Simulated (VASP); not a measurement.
# GaP (sol2) (Imm2) in VASP: notebook

GaP (sol2) is run at these levels: PBEsol; tasks: relaxation of the atoms.

Everything below comes from runs of VASP 6.6.1. Logs are shortened: lines on timing, memory, paths and dates and some standing lists are left out, and cuts for length are marked.

### Step 1. The cell of the first run

It takes space group Imm2 (No. 44, orthorhombic). The conventional cell has a = 3.807 Å, b = 3.855 Å, c = 5.452 Å, α = 90.00°, β = 90.00°, γ = 90.00°. Ga (site symmetry mm2) has 4 P at 2.34 to 2.36 Å within 3.1 Å. P (site symmetry mm2) has 4 Ga at 2.34 to 2.36 Å within 3.1 Å.

### Step 2. Relaxation of the atoms, PBEsol (strained cell)

INCAR reads:

```
  PREC = Accurate
  ENCUT = 450
  EDIFF = 1E-7
  ISMEAR = 0
  SIGMA = 0.02
  LREAL = False
  LASPH = True
  NELM = 120
  ALGO = Normal
  ISIF = 2
  LWAVE = False
  LCHARG = False
  GGA = PS
  IBRION = 2
  NSW = 60
  EDIFFG = -0.002
  GGA_COMPAT = False
  NELMIN = 4
```

KPOINTS reads:

```
Automatic mesh
0
Gamma
  8 8 8
```

POSCAR reads:

```
GaP
1.0
   -0.0169964822      2.7092392550      2.7262357371
    2.7092392550     -0.0169964822      2.7262357371
    2.6922427728      2.6922427728      0.0000000000
Ga P
1 1
Direct
    0.0000000000      0.0000000000      0.0000000000
    0.2500000000      0.2500000000      0.2500000000
```

Potentials or basis: VASP PAW PBE potentials, release 64 (Ga_d, P).

Started as:

```sh
> cat potpaw_PBE.64/Ga_d/POTCAR potpaw_PBE.64/P/POTCAR > POTCAR
> mpirun -np 1 vasp_std > vasp.out
```

OUTCAR:

```text
PREC = Accurate
   ENCUT = 450
   EDIFF = 1E-7
   ISMEAR = 0
   LREAL = False
   LASPH = True
   NELM = 120
   ISIF = 2
   GGA = PS
   IBRION = 2
   NSW = 60
   EDIFFG = -0.002
   NELMIN = 4

 ion  position               nearest neighbor table
   1  0.000  0.000  0.000-   2 2.34   2 2.34   2 2.36   2 2.36
   2  0.250  0.250  0.250-   1 2.34   1 2.34   1 2.36   1 2.36

  LATTYP: Found a body centered orthorhombic cell.
 ALAT       =     3.8074062425
 B/A-ratio  =     1.0126262627
 C/A-ratio  =     1.4320697942

  Lattice vectors:

 A1 = (   0.0169964822,  -2.7092392550,  -2.7262357371)
 A2 = (  -0.0169964822,   2.7092392550,  -2.7262357371)
 A3 = (   2.7092392550,  -0.0169964822,   2.7262357371)

Analysis of symmetry for initial positions (statically):
=====================================================================
 Subroutine PRICEL returns:
 Original cell was already a primitive cell.

 Routine SETGRP: Setting up the symmetry group for a
 body centered orthorhombic supercell.

 Subroutine GETGRP returns: Found  4 space group operations
 (whereof  4 operations were pure point group operations)
 out of a pool of  8 trial point group operations.

The static configuration has the point symmetry C_2v.

Analysis of symmetry for dynamics (positions and initial velocities):
=====================================================================
 Subroutine PRICEL returns:
 Original cell was already a primitive cell.

 Routine SETGRP: Setting up the symmetry group for a
 body centered orthorhombic supercell.

 Subroutine GETGRP returns: Found  4 space group operations
 (whereof  4 operations were pure point group operations)
 out of a pool of  8 trial point group operations.

The dynamic configuration has the point symmetry C_2v.

 Subroutine INISYM returns: Found  4 space group operations
 (whereof  4 operations are pure point group operations),
 and found     1 'primitive' translations

----------------------------------------------------------------------------------------

                                     Primitive cell

  volume of cell :      40.0194

  direct lattice vectors                    reciprocal lattice vectors
    -0.016996482  2.709239255  2.726235737    -0.183403069  0.183403069  0.183403069
     2.709239255 -0.016996482  2.726235737     0.183403069 -0.183403069  0.183403069
     2.692242773  2.692242773  0.000000000     0.185718764  0.185718764 -0.183403069

[... 98 lines left out ...]
   ISMEAR =     0;   SIGMA  =   0.02  broadening in eV -4-tet -1-fermi 0-gaus
   EFERMI_NEDOS =   21; number of points for ismear=-14 and -15
   IALGO  =     38    algorithm
   IMIX   =      4    mixing-type and parameters
     AMIX     =   0.40;   BMIX     =  1.00
     AMIX_MAG =   1.60;   BMIX_MAG =  1.00
  volume/ion in A,a.u.               =      20.01       135.03
  Fermi-wavevector in a.u.,A,eV,Ry     =   1.254321  2.370323 21.406330  1.573321
  Thomas-Fermi vector in A             =   2.388131
   LORBIT       =      0    0 simple, 1 ext, 2 COOP (PROOUT), +10 PAW based schemes
   GGA     = PS    functional components
   LHFCALC =     F    Hartree Fock is set to
   AEXX    =    0.0000 exact exchange contribution
   IVDW    =     0    specifies the selected vdW correction
   LEPSILON=     F    determine dielectric tensor
   LRPA    =     F    only Hartree local field effects (RPA)
 conjugate gradient relaxation of ions
 non-spin polarized calculation
 Gauss-broadening in eV      SIGMA  =   0.02
  energy-cutoff  :      450.00
  volume of cell :       40.02
 maximum number of plane-waves:       891
   NGX = 13   NGY = 13   NGZ = 13

--------------------------------------- Ionic step        1  -------------------------------------------

 number of electron      18.0000011 magnetization

 Free energy of the ion-electron system (eV)
  ---------------------------------------------------
  ext. energy  EPLUGINS =         0.00000000
  ---------------------------------------------------
  free energy    TOTEN  =        -9.91825855 eV

  energy without entropy =       -9.91825855  energy(sigma->0) =       -9.91825855

------------------------ aborting loop because EDIFF is reached ----------------------------------------

  FORCE on cell =-STRESS in cart. coord.  units (eV):
  Direction    XX          YY          ZZ          XY          YZ          ZX
  --------------------------------------------------------------------------------------
  -------------------------------------------------------------------------------------
  Total        0.1119778      0.1119778     -0.0086221      0.2902215      0.0000000      0.0000000
  in kB        4.4830299      4.4830299     -0.3451858     11.6190114      0.0000000      0.0000000
  external PRESSURE =       2.8736246 kB  Pullay stress =       0.0000000 kB
[... 59 lines left out ...]
--------------------------------------- Ionic step        3  -------------------------------------------

 number of electron      18.0000010 magnetization

 Free energy of the ion-electron system (eV)
  ---------------------------------------------------
  ext. energy  EPLUGINS =         0.00000000
  ---------------------------------------------------
  free energy    TOTEN  =        -9.91872999 eV

  energy without entropy =       -9.91872999  energy(sigma->0) =       -9.91872999

 E-fermi :   4.9141     XC(G=0): -10.0733

 val. band max:        4.7502420015   @ k =   0.0000   0.0000   0.0000
 cond. band min:       6.1646765617   @ k =   0.5000   0.0000   0.5000
 fundamental gap:      1.4144345603
 Fermi energy:         4.9141399163

 k-point     1 :       0.0000    0.0000    0.0000
  band No.  band energies     occupation
      1      -9.8766      2.00000
      2      -9.8749      2.00000
      3      -9.8744      2.00000
      4      -9.7714      2.00000
      5      -9.7707      2.00000
      6      -7.9247      2.00000
      7       4.6483      2.00000
      8       4.6611      2.00000
      9       4.7502      2.00000
     10       6.5240      0.00000
     11       8.4319      0.00000
     12       8.5268      0.00000
     13       8.5817      0.00000
[... 354 lines left out ...]
  band No.  band energies     occupation
      1      -9.9232      2.00000
      2      -9.8574      2.00000
      3      -9.8549      2.00000
      4      -9.7790      2.00000
      5      -9.7644      2.00000
      6      -7.1925      2.00000
      7       1.3420      2.00000
      8       3.4963      2.00000
      9       3.5830      2.00000
     10       7.5911      0.00000
     11       8.6272      0.00000
     12      10.2256      0.00000
     13      10.3238      0.00000

 [... further k-points ...]
[... 5 lines left out ...]
  --------------------------------------------------------------------------------------
  -------------------------------------------------------------------------------------
  Total        0.1082675      0.1082675     -0.0126898      0.2149706      0.0000000      0.0000000
  in kB        4.3344860      4.3344860     -0.5080371      8.6063439      0.0000000      0.0000000
  external PRESSURE =       2.7203116 kB  Pullay stress =       0.0000000 kB
[... 17 lines left out ...]
  FREE ENERGIE OF THE ION-ELECTRON SYSTEM (eV)
  ---------------------------------------------------
  free  energy   TOTEN  =        -9.9187299878 eV

  energy  without entropy=       -9.9187299878  energy(sigma->0) =       -9.91872999

 reached required accuracy - stopping structural energy minimisation
```

OSZICAR:

```text
N       E                     dE             d eps       ncg     rms          rms(c)
DAV:   1     0.738449315479E+02    0.73845E+02   -0.87140E+03  2566   0.185E+03
DAV:   2    -0.454703533603E+01   -0.78392E+02   -0.75303E+02  2698   0.311E+02
DAV:   3    -0.101093285428E+02   -0.55623E+01   -0.55376E+01  3095   0.721E+01
[... 20 lines left out ...]
       N       E                     dE             d eps       ncg     rms          rms(c)
DAV:   1    -0.991872985432E+01   -0.24705E-07   -0.49554E-05  2970   0.580E-02    0.972E-04
DAV:   2    -0.991872998951E+01   -0.13519E-06   -0.13772E-06  2853   0.114E-02    0.418E-04
DAV:   3    -0.991872998901E+01    0.49477E-09   -0.34553E-08  1450   0.210E-03    0.299E-04
DAV:   4    -0.991872998776E+01    0.12506E-08   -0.14227E-08  1275   0.142E-03
   3 F= -.99187300E+01 E0= -.99187300E+01  d E =-.471436E-03
```

CONTCAR:

```text
GaP
   1.00000000000000
    -0.0169964822000000    2.7092392550000000    2.7262357371000001
     2.7092392550000000   -0.0169964822000000    2.7262357371000001
     2.6922427727999998    2.6922427727999998    0.0000000000000000
  Ga              P
     1     1
Direct
     0.9991152998299618    0.9991152998299618    0.0008847001700382
     0.2508847001700382    0.2508847001700382    0.2491152998299618

  0.00000000E+00  0.00000000E+00  0.00000000E+00
  0.00000000E+00  0.00000000E+00  0.00000000E+00
```

It took 1.8 min on 1 thread of Intel Xeon 8259CL, shared host; peak memory 0.18 GiB.

Results:

```
Free energy               : -9.9187 eV
Energy gained by relaxing : 0.2 meV/atom
Ionic steps               : 3
Pressure after relaxing   : 0.3 GPa
Band gap on the k mesh    : 1.41 eV, indirect (least direct gap 1.77 eV)
```

Stress tensor (GPa, compression positive):
```
 0.43  0.86  0.00
 0.86  0.43  0.00
 0.00  0.00 -0.05
```

Step by step:
| step | energy change (eV) | largest force (eV/Å) | pressure (GPa) |
| --- | --- | --- | --- |
| 1 | 0.0000 | 0.0978 | 0.29 |
| 2 | -0.0005 | 0.0021 | 0.27 |
| 3 | -0.0005 | 0.0000 | 0.27 |

Final structure:
```
Ga P
1.0
    -0.01700    2.70924    2.72624
     2.70924   -0.01700    2.72624
     2.69224    2.69224    0.00000
Ga P
1 1
Direct
  0.99912 0.99912 0.00088
  0.25088 0.25088 0.24912
```

Levels at points of the mesh, in eV from the valence-band top:
| k point | band 6 | band 7 | band 8 | band 9 | band 10 | band 11 | band 12 | band 13 |
| --- | --- | --- | --- | --- | --- | --- | --- | --- |
| (0.00, 0.00, 0.00) | -12.67 | -0.10 | -0.09 | 0.00 | 1.77 | 3.68 | 3.78 | 3.83 |
| (0.50, 0.00, 0.00) | -10.57 | -6.84 | -1.23 | -1.13 | 1.62 | 4.57 | 4.66 | 8.08 |
| (0.50, 0.50, 0.00) | -9.64 | -6.95 | -2.86 | -2.71 | 1.42 | 1.72 | 10.55 | 10.60 |
| (0.00, 0.00, 0.50) | -10.52 | -6.81 | -1.25 | -1.24 | 1.49 | 4.55 | 4.56 | 8.01 |
| (0.50, 0.00, 0.50) | -9.61 | -6.91 | -2.83 | -2.83 | 1.41 | 1.62 | 10.54 | 10.56 |

Caveat: the cell differs from its parent crystal (strained cell); the PAW data sets were made with another functional, which shifts forces and pressure a little.

[end of part 1 of 2]
